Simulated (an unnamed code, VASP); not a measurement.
## AlNi: VASP beside the unnamed code

The input INCAR:

```
SYSTEM = AlNi
PREC = Accurate
ENCUT = 520
EDIFF = 1E-6
ISMEAR = -1
SIGMA = 0.05
LREAL = .FALSE.
LASPH = .TRUE.
NELM = 150
ALGO = Fast
ISIF = 2
LWAVE = .FALSE.
LCHARG = .FALSE.
ISPIN = 2
MAGMOM = 1 0
LORBIT = 11
LMAXMIX = 4
GGA = PS
NBANDS = 18
```

The input KPOINTS:

```
Automatic mesh
0
G
  10 10 9
  0 0 0
```

Contents of POSCAR:

```
AlNi
1.0
    1.9515334073     -1.9661255611      0.0000000000
    1.9515334073      1.9661255611      0.0000000000
    0.0000000000      0.0000000000      3.1199566663
Ni Al
1 1
Direct
    0.5000000000      0.5000000000      0.5000000000
    0.0000000000      0.0000000000      0.0000000000
```

The input input.yaml:

```yaml
crystal:
  lattice:
    - [1.9515334073, -1.9661255611, 0.0]
    - [1.9515334073, 1.9661255611, 0.0]
    - [0.0, 0.0, 3.1199566663]
  atoms:
    - { symbol: Ni, position: [0.5, 0.5, 0.5], spin: 1.0 }
    - { symbol: Al, position: [0.0, 0.0, 0.0] }
kpoints:
  mp_grid: { grid: [10, 10, 9] }
scf:
  occupations: { method: fermi_dirac, width: 0.05 }
hamiltonian:
  xc: pbesol
  pseudopotentials: { kind: all_electron, lapw: { basis_error: 0.0005 } }
magnetization:
  spin_polarized: true
output:
  forces: true
  stress: true
  eigenvalues: true
```

Change from the starting cell: volume scaled by 1.02.

Alike in both runs: task single point; functional PBEsol; k mesh 10 × 10 × 9; occupations fermi-dirac, width 0.05 eV; collinear spin.

|  | VASP | unnamed code |
| --- | --- | --- |
| version | VASP 6.6.1 | unnamed code |
| potentials or method | VASP PAW PBE potentials, release 64 (Ni, Al), cutoff 520 eV | all-electron LAPW, scalar-relativistic |

The unnamed code gave:

| Quantity | Value |
| --- | --- |
| gap on the k mesh at the Fermi level (eV) | none |
| pressure (GPa) | -2.9 |
| traceless stress, the component that is largest in VASP (GPa) | -4.45 |
| net moment per atom (μB) | 0.00 |

Task: Estimate VASP's values.

Result: gap on the k mesh at the Fermi level (eV): none; pressure (GPa): -2.5; traceless stress, the component that is largest in VASP (GPa): -4.61; net moment per atom (μB): 0.00.

VASP's potentials were made for PBE, not for PBEsol. A gap of «none» marks a metal or a gap that the smearing closes. The unnamed code ran all-electron here, and VASP with PAW potentials.

Run times:

- unnamed code: 24 s of wall time on 2 threads of an AMD EPYC 7R43 (Zen 3), started by `dft run input.yaml --threads 2 --pin off --max-ram 6144MiB --backend cpu --events-out ev --progress --plain --runs-dir out`.

Each time is that of a single run on a shared host, so it is rough. A run may also have computed things that aren't shown. The unnamed code was a development build. These times show the scale of the cost.
